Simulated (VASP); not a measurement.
GaSi2S2:

```xyz
5
Lattice="3.8000 0.0000 0.0000 -1.9000 3.2909 0.0000 0.0000 0.0000 7.3200" Properties=species:S:1:pos:R:3 pbc="T T T"
Ga    0.0000    0.0000    0.0000
Si    1.9000    1.0970    4.0260
Si    0.0000    2.1939    3.2940
S     1.9000    1.0970    6.1781
S     0.0000    2.1939    1.1419
```

```yaml
Program: VASP 6.6.1
Task: relaxation of cell and atoms
Functional: PBE
Potentials_or_basis: VASP PAW PBE potentials, release 64 (Ga_d, Si, S)
Cutoff: 500 eV
k_mesh: 5 × 5 × 2
Occupations: gaussian, width 0.2 eV
Spin: no spin polarisation
```

At the start: pressure 9.0 GPa; volume 18.31 Å³/atom.

Question: Where does the relaxation end?

Answer: Over 9 steps the energy falls by 94.5 meV/atom and the volume is 20.88 Å³/atom (+14.1 %); space group P-3m1 (No. 164, to 0.1 Å) before and after.

Step by step:
| step | energy change (eV) | largest force (eV/Å) | pressure (GPa) | volume (Å³) |
| --- | --- | --- | --- | --- |
| 1 | 0.0000 | 1.0954 | 8.99 | 91.54 |
| 2 | -0.3905 | 0.9019 | -1.39 | 105.83 |
| 3 | -0.3917 | 0.9096 | -0.89 | 104.88 |
| 4 | -0.4389 | 0.3195 | 0.09 | 104.80 |
| 5 | -0.4392 | 0.2696 | 0.00 | 104.81 |
| 6 | -0.4643 | 0.0767 | -0.10 | 104.77 |
| 7 | -0.4718 | 0.0956 | -0.15 | 104.73 |
| 8 | -0.4718 | 0.1025 | -0.14 | 104.73 |
| 9 | -0.4727 | 0.0443 | 0.06 | 104.42 |

Final structure:
```
Ga Si S
1.0
     3.93093    0.00000    0.00000
    -1.96547    3.40429    0.00000
     0.00000    0.00000    7.80285
Ga Si S
1 2 2
Direct
  0.00000 0.00000 0.00000
  0.66667 0.33333 0.54777
  0.33333 0.66667 0.45223
  0.66667 0.33333 0.82464
  0.33333 0.66667 0.17536
```

Caveat: the k points lie up to 0.40 Å⁻¹ apart in the final cell, too coarse for converged energies and pressures of a metal; an odd number of electrons without spin polarisation forces a metal; a magnetic or distorted state may lie lower; the relaxation stopped at a loose force limit of 0.08 eV/Å, so its end isn't a converged minimum.

The PBE cell relaxation behind this (5 atoms in its input) needed 3.1 min of wall time on one MPI rank of Intel Xeon (Emerald Rapids). Launch command: `mpirun -np 1 vasp_std > vasp.out`. The host was shared with other jobs, which can slow a run.
